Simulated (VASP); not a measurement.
# MoS2 in VASP: single point with HSE06

Aim: the single point of MoS2 with HSE06.

Everything below comes from runs of VASP 6.6.1. Logs are shortened: lines on timing, memory, paths and dates and some standing lists are left out, and cuts for length are marked.

## (1) The cell of the first run

The cell holds a slab with vacuum, 3 atoms: a = 3.184 Å, b = 3.184 Å, c = 30.573 Å, α = 90.00°, β = 90.00°, γ = 120.00°.

## (2) Single point, HSE06

Contents of POSCAR:

```
MoS2
1.0
    3.1838699128      0.0000000000      0.0000000000
   -1.5919349564      2.7573122269      0.0000000000
    0.0000000000      0.0000000000     30.5725179208
Mo S
1 2
Direct
    0.3333333333      0.6666666667      0.2943820337
    0.6666666667      0.3333333333      0.3451609465
    0.6666666667      0.3333333333      0.2436031209
```

Contents of INCAR.step1:

```
SYSTEM = MoS2
ALGO = Normal
DIPOL = 0.5 0.5 0.294
EDIFF = 1E-5
ENCUT = 520
GGA = PE
IDIPOL = 3
ISIF = 2
ISMEAR = 0
LASPH = .TRUE.
LCHARG = .FALSE.
LDIPOL = .TRUE.
LREAL = .FALSE.
LWAVE = .TRUE.
NBANDS = 20
NELM = 80
PREC = Accurate
SIGMA = 0.01
```

Contents of INCAR.step2:

```
SYSTEM = MoS2
ALGO = Normal
DIPOL = 0.5 0.5 0.294
EDIFF = 1E-6
ENCUT = 520
GGA = PE
HFSCREEN = 0.2079
IDIPOL = 3
ISIF = 2
ISMEAR = 0
ISTART = 1
LASPH = .TRUE.
LCHARG = .FALSE.
LDIPOL = .TRUE.
LHFCALC = .TRUE.
LREAL = .FALSE.
LWAVE = .FALSE.
NBANDS = 20
NELM = 80
PREC = Accurate
PRECFOCK = Normal
SIGMA = 0.01
```

Contents of KPOINTS:

```
k-points
0
G
  6 6 1
  0 0 0
```

Potentials or basis: VASP PAW PBE potentials, release 64 (Mo_sv, S).

Started as:

```bash
cat potpaw_PBE.64/Mo_sv/POTCAR potpaw_PBE.64/S/POTCAR > POTCAR
cp INCAR.step1 INCAR
mpirun -np 1 vasp_std > vasp.out
cp INCAR.step2 INCAR
mpirun -np 1 vasp_std > vasp.out
```

OUTCAR:

```text
SYSTEM = MoS2
   EDIFF = 1E-6
   ENCUT = 520
   GGA = PE
   HFSCREEN = 0.2079
   ISIF = 2
   ISMEAR = 0
   ISTART = 1
   LASPH = .TRUE.
   LHFCALC = .TRUE.
   LREAL = .FALSE.
   NELM = 80
   PREC = Accurate
   PRECFOCK = Normal

 ion  position               nearest neighbor table
   1  0.333  0.667  0.294-   2 2.41   3 2.41   2 2.41   3 2.41   2 2.41   3 2.41
   2  0.667  0.333  0.345-   1 2.41   1 2.41   1 2.41
   3  0.667  0.333  0.244-   1 2.41   1 2.41   1 2.41

  LATTYP: Found a hexagonal cell.
 ALAT       =     3.1838699128
 C/A-ratio  =     9.6023137748

  Lattice vectors:

 A1 = (   3.1838699128,   0.0000000000,   0.0000000000)
 A2 = (  -1.5919349564,   2.7573122269,   0.0000000000)
 A3 = (   0.0000000000,   0.0000000000,  30.5725179208)

Analysis of symmetry for initial positions (statically):
=====================================================================
 Subroutine PRICEL returns:
 Original cell was already a primitive cell.

 Routine SETGRP: Setting up the symmetry group for a
 hexagonal supercell.

 Subroutine GETGRP returns: Found 12 space group operations
 (whereof  6 operations were pure point group operations)
 out of a pool of 24 trial point group operations.

The static configuration has the point symmetry C_3v.
 The point group associated with its full space group is D_3h.

Analysis of symmetry for dynamics (positions and initial velocities):
=====================================================================
 Subroutine PRICEL returns:
 Original cell was already a primitive cell.

 Routine SETGRP: Setting up the symmetry group for a
 hexagonal supercell.

 Subroutine GETGRP returns: Found 12 space group operations
 (whereof  6 operations were pure point group operations)
 out of a pool of 24 trial point group operations.

The dynamic configuration has the point symmetry C_3v.
 The point group associated with its full space group is D_3h.

 Subroutine INISYM returns: Found 12 space group operations
 (whereof  6 operations are pure point group operations),
 and found     1 'primitive' translations

----------------------------------------------------------------------------------------

                                     Primitive cell

  volume of cell :     268.3938

  direct lattice vectors                    reciprocal lattice vectors
     3.183869913  0.000000000  0.000000000     0.314083184  0.181336011  0.000000000
    -1.591934956  2.757312227  0.000000000     0.000000000  0.362672022  0.000000000
     0.000000000  0.000000000 30.572517921     0.000000000  0.000000000  0.032709115

  length of vectors
     3.183869913  3.183869913 30.572517921     0.362672022  0.362672022  0.032709115

  position of ions in fractional coordinates (direct lattice)
     0.333333333  0.666666667  0.294382034
     0.666666667  0.333333333  0.345160947
     0.666666667  0.333333333  0.243603121

  ion indices of the primitive-cell ions
   primitive index   ion index
                 1           1
                 2           2
                 3           3

----------------------------------------------------------------------------------------

 KPOINTS: k-points

Automatic generation of k-mesh.
 Grid dimensions read from file:
 generate k-points for:    6    6    1

 Generating k-lattice:

  Cartesian coordinates                     Fractional coordinates (reciprocal lattice)
     0.052347197  0.030222668  0.000000000     0.166666667  0.000000000  0.000000000
     0.000000000  0.060445337  0.000000000     0.000000000  0.166666667  0.000000000
     0.000000000  0.000000000  0.032709115     0.000000000  0.000000000  1.000000000

  Length of vectors
     0.060445337  0.060445337  0.032709115

  Shift w.r.t. Gamma in fractional coordinates (k-lattice)
     0.000000000  0.000000000  0.000000000

 Subroutine IBZKPT returns following result:
 ===========================================

 Found      7 irreducible k-points:

 Following reciprocal coordinates:
            Coordinates               Weight
  0.000000  0.000000  0.000000      1.000000
  0.166667 -0.000000  0.000000      6.000000
  0.333333  0.000000  0.000000      6.000000
  0.500000 -0.000000  0.000000      3.000000
  0.166667  0.166667  0.000000      6.000000
  0.333333  0.166667  0.000000     12.000000
  0.333333  0.333333  0.000000      2.000000
   k-points           NKPTS =      7   k-points in BZ     NKDIM =     36   number of bands    NBANDS=     20
   number of dos      NEDOS =    301   number of ions     NIONS =      3
   total plane-waves  NPLWV = 138240
   dimension x,y,z NGX =    24 NGY =   24 NGZ =  240
   dimension x,y,z NGXF=    48 NGYF=   48 NGZF=  480
   ions per type =               1   2
   NGX,Y,Z   is equivalent  to a cutoff of  12.53, 12.53, 13.05 a.u.
   NGXF,Y,Z  is equivalent  to a cutoff of  25.06, 25.06, 26.10 a.u.
 SYSTEM =  MoS2
   PREC   = accura    normal or accurate (medium, high low for compatibility)
   ISTART =      1    job   : 0-new  1-cont  2-samecut
   ICHARG =      0    charge: 1-file 2-atom 10-const
   ISPIN  =      1    spin polarized calculation?
   LNONCOLLINEAR =      F non collinear calculations
   LSORBIT =      F    spin-orbit coupling
   LASPH  =      T    aspherical Exc in radial PAW
   ENCUT  =  520.0 eV  38.22 Ry    6.18 a.u.   5.92  5.92 56.84*2*pi/ulx,y,z
   NELM   =     80;   NELMIN=  2; NELMDL=  0     # of ELM steps
   EDIFF  = 0.1E-05   stopping-criterion for ELM
   LREAL  =      F    real-space projection
   EDIFFG = 0.1E-04   stopping-criterion for IOM
   NSW    =      0    number of steps for IOM
   IBRION =     -1    ionic relax: 0-MD 1-quasi-New 2-CG
   NFREE  =      0    steps in history (QN), initial steepest desc. (CG)
   ISIF   =      2    stress and relaxation
   ISYM   =      3    0-nonsym 1-usesym 2-fastsym
   POTIM  = 0.5000    time-step for ionic-motion
   TEBEG  =    0.0;   TEEND  =   0.0 temperature during run
   PSTRESS=    0.0 pullay stress
   NELECT =      26.0000    total number of electrons
   NUPDOWN=      -1.0000    fix difference up-down
   EMIN   =  10.00;   EMAX   =-10.00  energy-range for DOS
   EFERMI =   0.00;   METHOD = LEGACY
   ISMEAR =     0;   SIGMA  =   0.01  broadening in eV -4-tet -1-fermi 0-gaus
   EFERMI_NEDOS =   21; number of points for ismear=-14 and -15
   IALGO  =     38    algorithm
   IMIX   =      1    mixing-type and parameters
     AMIX     =   0.40;   BMIX     =  1.00
     AMIX_MAG =   1.60;   BMIX_MAG =  1.00
  volume/ion in A,a.u.               =      89.46       603.74
  Fermi-wavevector in a.u.,A,eV,Ry     =   0.751868  1.420825  7.691455  0.565306
  Thomas-Fermi vector in A             =   1.848948
   LORBIT       =      0    0 simple, 1 ext, 2 COOP (PROOUT), +10 PAW based schemes
   GGA     = PE    functional components
   LHFCALC =     T    Hartree Fock is set to
   PRECFOCK=normal    Normal, Fast or Accurate (Low or Medium for compatibility)
   ENCUT4O =  -1.0   cutoff for four orbital integrals eV
   NKREDX  =     1    reduce k-point grid by
   NKREDY  =     1    reduce k-point grid by
   NKREDZ  =     1    reduce k-point grid by
   AEXX    =    0.2500 exact exchange contribution
   HFSCREEN=    0.2079 screening length (either q_TF or 0.3 A-1)
   HFSCREENC=   0.2079 screening length for correlation (either q_TF or 0.3 A-1)
   ENCUTFOCK=  -1.0 apply spherical cutoff to Coloumb kernel
   IVDW    =     0    specifies the selected vdW correction
   LEPSILON=     F    determine dielectric tensor
   LRPA    =     F    only Hartree local field effects (RPA)
 non-spin polarized calculation
 Gauss-broadening in eV      SIGMA  =   0.01
  energy-cutoff  :      520.00
  volume of cell :      268.39
 maximum number of plane-waves:      7261
 NGX is ok and might be reduce to    24
  NGX = 18; NGY = 18; NGZ =180

 number of electron      25.9999999 magnetization

 dipolmoment           0.000000      0.000000     -0.000004 electrons x Angstroem

 Free energy of the ion-electron system (eV)
  ---------------------------------------------------
  ext. energy  EPLUGINS =         0.00000000
  ---------------------------------------------------
  free energy    TOTEN  =       -26.16395259 eV

  energy without entropy =      -26.16395259  energy(sigma->0) =      -26.16395259

 E-fermi :  -3.7545     XC(G=0):  -2.0543

 val. band max:       -3.8050599362   @ k =   0.3333   0.3333   0.0000
 cond. band min:      -1.6869582007   @ k =   0.3333   0.3333   0.0000
 fundamental gap:      2.1181017355
 Fermi energy:        -3.7544691607

 k-point     1 :       0.0000    0.0000    0.0000
  band No.  band energies     occupation
      1     -68.6882      2.00000
      2     -41.4107      2.00000
      3     -41.1700      2.00000
      4     -41.1700      2.00000
      5     -19.5087      2.00000
      6     -18.0285      2.00000
[... 12 lines left out ...]
     19       2.3673      0.00000
     20       2.6700      0.00000

 k-point     2 :       0.1667   -0.0000    0.0000
  band No.  band energies     occupation
      1     -68.6770      2.00000
      2     -41.3884      2.00000
      3     -41.2855      2.00000
      4     -41.1964      2.00000
      5     -19.0721      2.00000
      6     -17.8570      2.00000
[... 12 lines left out ...]
     19       2.9107      0.00000
     20       3.2293      0.00000

 k-point     3 :       0.3333    0.0000    0.0000
  band No.  band energies     occupation
      1     -68.6545      2.00000
      2     -41.5110      2.00000
      3     -41.3430      2.00000
      4     -41.2488      2.00000
      5     -18.0620      2.00000
      6     -17.4666      2.00000
[... 12 lines left out ...]
     19       4.3311      0.00000
     20       4.8379      0.00000

 k-point     4 :       0.5000   -0.0000    0.0000
  band No.  band energies     occupation
      1     -68.6432      2.00000
      2     -41.6211      2.00000
      3     -41.3201      2.00000
      4     -41.2749      2.00000
      5     -17.4430      2.00000
      6     -17.2391      2.00000
[... 12 lines left out ...]
     19       5.0420      0.00000
     20       5.4296      0.00000

 k-point     5 :       0.1667    0.1667    0.0000
  band No.  band energies     occupation
      1     -68.6602      2.00000
      2     -41.4338      2.00000
      3     -41.3545      2.00000
      4     -41.2577      2.00000
      5     -18.3396      2.00000
      6     -17.5676      2.00000
[... 12 lines left out ...]
     19       3.9405      0.00000
     20       4.3146      0.00000

 k-point     6 :       0.3333    0.1667    0.0000
  band No.  band energies     occupation
      1     -68.6432      2.00000
      2     -41.5640      2.00000
      3     -41.3337      2.00000
      4     -41.3203      2.00000
      5     -17.4643      2.00000
      6     -17.2204      2.00000
[... 12 lines left out ...]
     19       5.6225      0.00000
     20       5.6582      0.00000

 k-point     7 :       0.3333    0.3333    0.0000
  band No.  band energies     occupation
      1     -68.6376      2.00000
      2     -41.5008      2.00000
      3     -41.4664      2.00000
      4     -41.3091      2.00000
      5     -17.1466      2.00000
      6     -17.0673      2.00000
[... 12 lines left out ...]
     19       4.7941      0.00000
     20       6.7139      0.00000

------------------------ aborting loop because EDIFF is reached ----------------------------------------

 vacuum level on the upper side and lower side of the slab       (xc-potential included)         0.001         0.001

  FORCE on cell =-STRESS in cart. coord.  units (eV):
  Direction    XX          YY          ZZ          XY          YZ          ZX
  --------------------------------------------------------------------------------------
  -------------------------------------------------------------------------------------
  Total       -1.4321556     -1.4321556     -1.1029120      0.0000000      0.0000000      0.0000000
  in kB       -8.5492560     -8.5492560     -6.5838353      0.0000000      0.0000000      0.0000000
  external PRESSURE =      -7.8941158 kB  Pullay stress =       0.0000000 kB

 VOLUME and BASIS-vectors are now :
 -----------------------------------------------------------------------------
  energy-cutoff  :      520.00
  volume of cell :      268.39
      direct lattice vectors                 reciprocal lattice vectors
     3.183869913  0.000000000  0.000000000     0.314083184  0.181336011  0.000000000
    -1.591934956  2.757312227  0.000000000     0.000000000  0.362672022  0.000000000
     0.000000000  0.000000000 30.572517921     0.000000000  0.000000000  0.032709115

 POSITION                                       TOTAL-FORCE (eV/Angst)
 -----------------------------------------------------------------------------------
     -0.00000      1.83821      9.00000         0.000000      0.000000     -0.000000
      1.59193      0.91910     10.55244        -0.000000     -0.000000     -0.342996
      1.59193      0.91910      7.44756         0.000000     -0.000000      0.342996
 -----------------------------------------------------------------------------------
    total drift:                                0.000000     -0.000000      0.000005

  FREE ENERGIE OF THE ION-ELECTRON SYSTEM (eV)
  ---------------------------------------------------
  free  energy   TOTEN  =       -26.1639525851 eV

  energy  without entropy=      -26.1639525851  energy(sigma->0) =      -26.16395259

 vacuum level on the upper side and lower side of the slab         2.547         2.548
```

Wall time 39 min (1 thread of Intel Xeon Platinum 8259CL at 2.50GHz (Skylake/Cascade Lake), shared host); peak memory 0.51 GiB.

What came out:

```yaml
Free_energy: -26.1640 eV
Largest_force: 0.343 eV/Å
Band_gap_on_the_k_mesh: 2.12 eV, direct
```

Forces in eV/Å, atoms in the order of the input:
```
Mo   0.000  0.000  0.000
S    0.000  0.000 -0.343
S    0.000  0.000  0.343
```

Levels at points of the mesh, in eV from the valence-band top:
| k point | band 10 | band 11 | band 12 | band 13 | band 14 | band 15 | band 16 | band 17 |
| --- | --- | --- | --- | --- | --- | --- | --- | --- |
| (0.00, 0.00, 0.00) | -2.06 | -1.73 | -1.73 | 0.00 | 3.51 | 3.51 | 3.78 | 3.78 |
| (0.50, 0.00, 0.00) | -3.62 | -2.20 | -1.22 | -0.78 | 2.89 | 3.46 | 4.78 | 5.29 |

Caveat: the PAW data sets were made with another functional, which shifts forces and pressure a little.
